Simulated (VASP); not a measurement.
# In3Sb (Immm) in VASP: further runs

In3Sb is run at these levels: PBE; tasks: single point, relaxation of cell and atoms.

Everything below comes from runs of VASP 6.6.1. Logs are shortened: lines on timing, memory, paths and dates and some standing lists are left out, and cuts for length are marked.

**1. The cell of the first run**

It takes space group Immm (No. 71, orthorhombic). The conventional cell has a = 4.614 Å, b = 6.172 Å, c = 7.988 Å, α = 90.00°, β = 90.00°, γ = 90.00°. Within 3.6 Å of In (site symmetry mm2) lie 2 Sb at 2.76 Å and 5 In at 3.01 to 3.43 Å. Within 4.5 Å of In (site symmetry mmm) lie 8 In at 3.39 to 3.43 Å and 6 Sb at 3.85 to 3.99 Å. Sb (site symmetry mmm) has 4 In at 2.76 Å within 3.6 Å.

**2. Single point, PBE**

INCAR reads:

```
ALGO = Fast
EDIFF = 1E-7
ENCUT = 520
GGA = PE
ISIF = 2
ISMEAR = 0
LASPH = True
LCHARG = False
LREAL = False
LWAVE = False
NBANDS = 30
NELM = 60
PREC = Accurate
SIGMA = 0.1
```

KPOINTS reads:

```
k-points
0
Gamma
  6 6 6
```

POSCAR reads:

```
In3Sb
1.0
   -2.3068047200      3.0862369000      3.9938345200
    2.3068047200     -3.0862369000      3.9938345200
    2.3068047200      3.0862369000     -3.9938345200
In Sb
3 1
Direct
    0.6887070000      0.1887070000      0.5000000000
    0.3112930000      0.8112930000      0.5000000000
    0.0000000000      0.0000000000      0.0000000000
    0.5000000000      0.5000000000      0.0000000000
```

Potentials or basis: VASP PAW PBE potentials, release 64 (In_d, Sb).

Command:

```
> cat potpaw_PBE.64/In_d/POTCAR potpaw_PBE.64/Sb/POTCAR > POTCAR
> mpirun -np 1 vasp_std > vasp.out
```

OUTCAR:

```text
EDIFF = 1E-7
   ENCUT = 520
   GGA = PE
   ISIF = 2
   ISMEAR = 0
   LASPH = True
   LREAL = False
   NELM = 60
   PREC = Accurate

 ion  position               nearest neighbor table
   1  0.689  0.189  0.500-   4 2.76   4 2.76   2 3.01   3 3.39   3 3.39   3 3.43   3 3.43   2 3.98
                             2 3.98   2 3.98   2 3.98
   2  0.311  0.811  0.500-   4 2.76   4 2.76   1 3.01   3 3.39   3 3.39   3 3.43   3 3.43   1 3.98
                             1 3.98   1 3.98   1 3.98
   3  0.000  0.000  0.000-   2 3.39   1 3.39   2 3.39   1 3.39   1 3.43   1 3.43   2 3.43   2 3.43
                             4 3.85   4 3.85   4 3.85   4 3.85
   4  0.500  0.500  0.000-   1 2.76   2 2.76   1 2.76   2 2.76   3 3.85   3 3.85   3 3.85   3 3.85

  LATTYP: Found a body centered orthorhombic cell.
 ALAT       =     4.6136094400
 B/A-ratio  =     1.3378839020
 C/A-ratio  =     1.7313275308

  Lattice vectors:

 A1 = (  -2.3068047200,   3.0862369000,   3.9938345200)
 A2 = (   2.3068047200,  -3.0862369000,   3.9938345200)
 A3 = (   2.3068047200,   3.0862369000,  -3.9938345200)

Analysis of symmetry for initial positions (statically):
=====================================================================
 Subroutine PRICEL returns:
 Original cell was already a primitive cell.

 Routine SETGRP: Setting up the symmetry group for a
 body centered orthorhombic supercell.

 Subroutine GETGRP returns: Found  8 space group operations
 (whereof  8 operations were pure point group operations)
 out of a pool of  8 trial point group operations.

The static configuration has the point symmetry D_2h.

Analysis of symmetry for dynamics (positions and initial velocities):
=====================================================================
 Subroutine PRICEL returns:
 Original cell was already a primitive cell.

 Routine SETGRP: Setting up the symmetry group for a
 body centered orthorhombic supercell.

 Subroutine GETGRP returns: Found  8 space group operations
 (whereof  8 operations were pure point group operations)
 out of a pool of  8 trial point group operations.

The dynamic configuration has the point symmetry D_2h.

 Subroutine INISYM returns: Found  8 space group operations
 (whereof  8 operations are pure point group operations),
 and found     1 'primitive' translations

----------------------------------------------------------------------------------------

                                     Primitive cell

  volume of cell :     113.7340

  direct lattice vectors                    reciprocal lattice vectors
    -2.306804720  3.086236900  3.993834520     0.000000000  0.162009598  0.125192969
     2.306804720 -3.086236900  3.993834520     0.216750033  0.000000000  0.125192969
     2.306804720  3.086236900 -3.993834520     0.216750033  0.162009598  0.000000000

  length of vectors
     5.549497310  5.549497310  5.549497310     0.204744693  0.250307524  0.270606147

  position of ions in fractional coordinates (direct lattice)
     0.688707000  0.188707000  0.500000000
     0.311293000  0.811293000  0.500000000
     0.000000000  0.000000000  0.000000000
     0.500000000  0.500000000  0.000000000

  ion indices of the primitive-cell ions
   primitive index   ion index
                 1           1
                 2           2
                 3           3
                 4           4

----------------------------------------------------------------------------------------

 KPOINTS: k-points

Automatic generation of k-mesh.
 Grid dimensions read from file:
 generate k-points for:    6    6    6

 Generating k-lattice:

  Cartesian coordinates                     Fractional coordinates (reciprocal lattice)
     0.000000000  0.027001600  0.020865495     0.166666667  0.000000000  0.000000000
     0.036125006  0.000000000  0.020865495    -0.000000000  0.166666667  0.000000000
     0.036125006  0.027001600  0.000000000    -0.000000000  0.000000000  0.166666667

  Length of vectors
     0.034124115  0.041717921  0.045101025

  Shift w.r.t. Gamma in fractional coordinates (k-lattice)
     0.000000000  0.000000000  0.000000000

 Subroutine IBZKPT returns following result:
 ===========================================

 Found     46 irreducible k-points:

 Following reciprocal coordinates:
            Coordinates               Weight
  0.000000  0.000000  0.000000      1.000000
  0.166667  0.000000  0.000000      4.000000
  0.333333 -0.000000  0.000000      4.000000
  0.500000  0.000000  0.000000      2.000000
  0.000000  0.166667  0.000000      4.000000
  0.166667  0.166667  0.000000      8.000000
[... 16 lines left out ...]
 -0.166667  0.166667  0.166667      2.000000
  0.166667  0.333333  0.166667      4.000000
 [... further k-points ...]
   k-points           NKPTS =     46   k-points in BZ     NKDIM =     46   number of bands    NBANDS=     30
   number of dos      NEDOS =    301   number of ions     NIONS =      4
   total plane-waves  NPLWV =  74088
   dimension x,y,z NGX =    42 NGY =   42 NGZ =   42
   dimension x,y,z NGXF=    84 NGYF=   84 NGZF=   84
   ions per type =               3   1
   NGX,Y,Z   is equivalent  to a cutoff of  12.58, 12.58, 12.58 a.u.
   NGXF,Y,Z  is equivalent  to a cutoff of  25.16, 25.16, 25.16 a.u.
 SYSTEM =  unknown system
   PREC   = accura    normal or accurate (medium, high low for compatibility)
   ISTART =      0    job   : 0-new  1-cont  2-samecut
   ICHARG =      2    charge: 1-file 2-atom 10-const
   ISPIN  =      1    spin polarized calculation?
   LNONCOLLINEAR =      F non collinear calculations
   LSORBIT =      F    spin-orbit coupling
   LASPH  =      T    aspherical Exc in radial PAW
   ENCUT  =  520.0 eV  38.22 Ry    6.18 a.u.  10.32 10.32 10.32*2*pi/ulx,y,z
   NELM   =     60;   NELMIN=  2; NELMDL= -5     # of ELM steps
   EDIFF  = 0.1E-06   stopping-criterion for ELM
   LREAL  =      F    real-space projection
   EDIFFG = 0.1E-05   stopping-criterion for IOM
   NSW    =      0    number of steps for IOM
   IBRION =     -1    ionic relax: 0-MD 1-quasi-New 2-CG
   NFREE  =      0    steps in history (QN), initial steepest desc. (CG)
   ISIF   =      2    stress and relaxation
   ISYM   =      2    0-nonsym 1-usesym 2-fastsym
   POTIM  = 0.5000    time-step for ionic-motion
   TEBEG  =    0.0;   TEEND  =   0.0 temperature during run
   PSTRESS=    0.0 pullay stress
   NELECT =      44.0000    total number of electrons
   NUPDOWN=      -1.0000    fix difference up-down
   EMIN   =  10.00;   EMAX   =-10.00  energy-range for DOS
   EFERMI =   0.00;   METHOD = LEGACY
   ISMEAR =     0;   SIGMA  =   0.10  broadening in eV -4-tet -1-fermi 0-gaus
   EFERMI_NEDOS =   21; number of points for ismear=-14 and -15
   IALGO  =     68    algorithm
   IMIX   =      4    mixing-type and parameters
     AMIX     =   0.40;   BMIX     =  1.00
     AMIX_MAG =   1.60;   BMIX_MAG =  1.00
  volume/ion in A,a.u.               =      28.43       191.88
  Fermi-wavevector in a.u.,A,eV,Ry     =   1.192877  2.254211 19.360486  1.422956
  Thomas-Fermi vector in A             =   2.328905
   LORBIT       =      0    0 simple, 1 ext, 2 COOP (PROOUT), +10 PAW based schemes
   GGA     = PE    functional components
   LHFCALC =     F    Hartree Fock is set to
   AEXX    =    0.0000 exact exchange contribution
   IVDW    =     0    specifies the selected vdW correction
   LEPSILON=     F    determine dielectric tensor
   LRPA    =     F    only Hartree local field effects (RPA)
 non-spin polarized calculation
 RMM-DIIS sequential band-by-band and
 Gauss-broadening in eV      SIGMA  =   0.10
  energy-cutoff  :      520.00
  volume of cell :      113.73
 maximum number of plane-waves:      3089
 NGX is ok and might be reduce to    42
   NGX = 21   NGY = 21   NGZ = 21

 number of electron      43.9999997 magnetization

 Free energy of the ion-electron system (eV)
  ---------------------------------------------------
  ext. energy  EPLUGINS =         0.00000000
  ---------------------------------------------------
  free energy    TOTEN  =       -10.47630873 eV

  energy without entropy =      -10.46307670  energy(sigma->0) =      -10.46969271

 E-fermi :   6.9197     XC(G=0):  -9.7808

 val. band max:        6.9024869153   @ k =   0.3333   0.5000   0.0000
 cond. band min:       6.9486898203   @ k =   0.1667  -0.1667   0.1667
 fundamental gap:      0.0462029050
 Fermi energy:         6.9196787219

 k-point     1 :       0.0000    0.0000    0.0000
  band No.  band energies     occupation
      1      -8.0150      2.00000
      2      -7.9947      2.00000
      3      -7.9039      2.00000
      4      -7.8673      2.00000
      5      -7.8447      2.00000
      6      -7.8270      2.00000
[... 22 lines left out ...]
     29      12.0505      0.00000
     30      12.2338      0.00000

 k-point     2 :       0.1667    0.0000    0.0000
  band No.  band energies     occupation
      1      -8.0095      2.00000
      2      -8.0046      2.00000
      3      -7.9135      2.00000
      4      -7.8671      2.00000
      5      -7.8486      2.00000
      6      -7.8161      2.00000
[... 22 lines left out ...]
     29      11.8687      0.00000
     30      12.7521      0.00000

 k-point     3 :       0.3333   -0.0000    0.0000
  band No.  band energies     occupation
      1      -8.0211      2.00000
      2      -7.9978      2.00000
      3      -7.9186      2.00000
      4      -7.8826      2.00000
      5      -7.8556      2.00000
      6      -7.7898      2.00000
[... 22 lines left out ...]
     29      11.3720      0.00000
     30      13.9268      0.00000

 k-point     4 :       0.5000    0.0000    0.0000
  band No.  band energies     occupation
      1      -8.0284      2.00000
      2      -7.9914      2.00000
      3      -7.9078      2.00000
      4      -7.9031      2.00000
      5      -7.8604      2.00000
      6      -7.7712      2.00000
[... 616 lines left out ...]
     29      13.0671      0.00000
     30      14.0921      0.00000

 k-point    23 :      -0.1667    0.1667    0.1667
  band No.  band energies     occupation
      1      -8.0647      2.00000
      2      -8.0037      2.00000
      3      -7.8752      2.00000
      4      -7.8516      2.00000
      5      -7.8155      2.00000
      6      -7.7983      2.00000
[... 22 lines left out ...]
     29      13.4759      0.00000
     30      13.9006      0.00000

 k-point    24 :       0.1667    0.3333    0.1667
  band No.  band energies     occupation
      1      -8.0728      2.00000
      2      -8.0028      2.00000
      3      -7.8919      2.00000
      4      -7.8335      2.00000
      5      -7.8286      2.00000
      6      -7.7930      2.00000
[... 22 lines left out ...]
     29      13.7293      0.00000
     30      14.2483      0.00000

 [... further k-points ...]
[... 5 lines left out ...]
  --------------------------------------------------------------------------------------
  -------------------------------------------------------------------------------------
  Total        8.6846625      0.2490291      6.1227197      0.0000000      0.0000000      0.0000000
  in kB      122.3413806      3.5080891     86.2511334      0.0000000      0.0000000      0.0000000
  external PRESSURE =      70.7002010 kB  Pullay stress =       0.0000000 kB

 VOLUME and BASIS-vectors are now :
 -----------------------------------------------------------------------------
  energy-cutoff  :      520.00
  volume of cell :      113.73
      direct lattice vectors                 reciprocal lattice vectors
    -2.306804720  3.086236900  3.993834520     0.000000000  0.162009598  0.125192969
     2.306804720 -3.086236900  3.993834520     0.216750033  0.000000000  0.125192969
     2.306804720  3.086236900 -3.993834520     0.216750033  0.162009598  0.000000000

 POSITION                                       TOTAL-FORCE (eV/Angst)
 -----------------------------------------------------------------------------------
      0.00000      3.08624      1.50733         0.000000     -0.000000      2.404001
      2.30680      0.00000      2.48651        -0.000000     -0.000000     -2.404001
      0.00000      0.00000      0.00000        -0.000000      0.000000     -0.000000
      0.00000      0.00000      3.99383        -0.000000      0.000000     -0.000000
 -----------------------------------------------------------------------------------
    total drift:                               -0.000000     -0.000000      0.000000

  FREE ENERGIE OF THE ION-ELECTRON SYSTEM (eV)
  ---------------------------------------------------
  free  energy   TOTEN  =       -10.4763087276 eV

  energy  without entropy=      -10.4630766960  energy(sigma->0) =      -10.46969271
```

Wall time 2.2 min (1 thread of AMD EPYC 9R45 (Zen 5), shared host); peak memory 0.3 GiB.

What came out:

* Free energy: -10.4763 eV
* Pressure: 7.1 GPa
* Largest force: 2.404 eV/Å
* Band gap on the k mesh: zero (band 22 reaches 8.73 eV, above the bottom of band 23 at 6.11 eV)

Forces on the atoms (eV/Å):
```
In   0.000  0.000  2.404
In   0.000  0.000 -2.404
In   0.000  0.000  0.000
Sb   0.000  0.000  0.000
```

Levels at points of the mesh, in eV from the Fermi level:
```tsv
k point	band 18	band 19	band 20	band 21	band 22	band 23	band 24	band 25	band 26	band 27
(0.00, 0.00, 0.00)	-4.14	-2.52	-2.36	-1.20	-0.52	0.28	0.67	1.21	1.24	1.96
(0.50, 0.00, 0.00)	-3.56	-3.46	-2.82	-1.24	-0.55	0.78	1.09	1.57	3.69	4.25
(0.00, 0.50, 0.00)	-4.32	-4.22	-2.34	-1.70	-1.55	-0.20	0.28	1.87	2.59	4.67
(0.50, 0.50, 0.00)	-4.92	-3.90	-3.77	-3.33	0.81	1.68	2.20	2.53	4.21	4.32
(0.50, 0.50, 0.50)	-5.19	-4.19	-3.38	-2.79	1.81	2.85	2.98	3.32	3.50	4.52
```

Caveat: spin-orbit coupling is left out, which moves the levels of the heavy elements; forces of over 1 eV/Å act on the atoms, so gaps and moduli don't describe the material at rest.

**3. Relaxation of cell and atoms, PBE**

INCAR reads:

```
  ALGO = Fast
  EDIFF = 1E-6
  EDIFFG = -0.04
  ENCUT = 600
  GGA = PE
  IBRION = 2
  ISIF = 3
  ISMEAR = 0
  LASPH = T
  LCHARG = F
  LREAL = F
  LWAVE = F
  NELM = 80
  NSW = 90
  PREC = Accurate
  SIGMA = 0.1
```

KPOINTS is that of step 2.

POSCAR is that of step 2.

Potentials or basis: VASP PAW PBE potentials, release 64 (In_d, Sb).

Command:

```
> cat potpaw_PBE.64/In_d/POTCAR potpaw_PBE.64/Sb/POTCAR > POTCAR
> mpirun -np 1 vasp_std > vasp.out
```

Run time: 46 min. Hardware: 1 thread of AMD EPYC 9R45 (Zen 5), shared host; peak memory 0.44 GiB.

It converged, with:

```yaml
Free_energy: -11.7643 eV
Relaxed_volume: 28.25 Å³/atom
Relaxed_cell: a = 5.893 Å, b = 5.893 Å, c = 5.893 Å, α = 130.37°, β = 132.21°, γ = 71.36°
Space_group_after_relaxing_to_0.05_Å: Immm (No. 71)
Energy_gained_by_relaxing: 322.0 meV/atom
Ionic_steps: 20
Pressure_after_relaxing: -0.1 GPa
Largest_force_after_relaxing: 0.021 eV/Å
Band_gap_on_the_k_mesh: zero (band 22 reaches 8.41 eV, above the bottom of band 23 at 5.81 eV)
```

Forces in eV/Å, atoms in the order of the input:
```
In   0.000  0.000 -0.021
In   0.000  0.000  0.021
In   0.000  0.000  0.000
Sb   0.000  0.000  0.000
```

Stress tensor (GPa, compression positive):
```
-0.11  0.00  0.00
 0.00  0.03  0.00
 0.00  0.00 -0.20
```

The path:
```tsv
step	energy change (eV)	largest force (eV/Å)	pressure (GPa)	volume (Å³)
1	0.0000	2.4040	7.04	113.73
2	-0.6743	0.5413	-2.25	135.22
3	-0.6881	0.7133	-1.45	131.49
4	-0.7972	0.6819	-1.23	127.39
5	-1.0217	0.5453	0.72	115.40
6	-0.6222	0.0616	12.13	92.76
7	-1.0513	0.4927	1.71	111.44
8	-1.0575	0.4548	2.45	108.71
9	-1.1344	0.3099	1.59	109.68
10	-1.2602	0.0229	0.25	112.27
11	-1.2734	0.1086	-0.07	113.27
12	-1.2735	0.1188	-0.09	113.35
13	-1.2780	0.1071	-0.04	113.13
14	-1.2836	0.0913	0.14	112.43
15	-1.2857	0.0679	0.07	113.05
16	-1.2845	0.0244	-0.29	114.44
17	-1.2856	0.0396	-0.52	114.01
18	-1.2861	0.0544	-0.36	113.53
19	-1.2870	0.0391	-0.20	113.34
20	-1.2879	0.0213	-0.09	113.00
```

Final structure:
```
In Sb
1.0
    -2.47287    2.38675    4.78645
     2.47287   -2.38675    4.78645
     2.47287    2.38675   -4.78645
In Sb
3 1
Direct
  0.75321 0.25321 0.50000
  0.24679 0.74679 0.50000
  0.00000 0.00000 0.00000
  0.50000 0.50000 0.00000
```

Levels at points of the mesh, in eV from the Fermi level:
| k point | band 18 | band 19 | band 20 | band 21 | band 22 | band 23 | band 24 | band 25 | band 26 |
| --- | --- | --- | --- | --- | --- | --- | --- | --- | --- |
| (0.00, 0.00, 0.00) | -2.81 | -2.08 | -1.81 | -1.69 | -1.45 | -0.32 | 0.01 | 0.59 | 1.07 |
| (0.50, 0.00, 0.00) | -4.73 | -3.81 | -1.26 | -0.99 | -0.63 | 0.09 | 1.20 | 2.54 | 2.94 |
| (0.00, 0.50, 0.00) | -4.73 | -3.97 | -1.19 | -0.50 | -0.48 | 0.37 | 1.37 | 2.90 | 3.26 |
| (0.50, 0.50, 0.00) | -5.02 | -4.35 | -3.92 | -3.59 | 0.42 | 0.59 | 0.80 | 1.64 | 4.99 |
| (0.50, 0.50, 0.50) | -4.17 | -2.98 | -2.71 | -2.37 | 1.51 | 2.53 | 2.78 | 3.91 | 4.55 |

Caveat: spin-orbit coupling is left out, which moves the levels of the heavy elements.
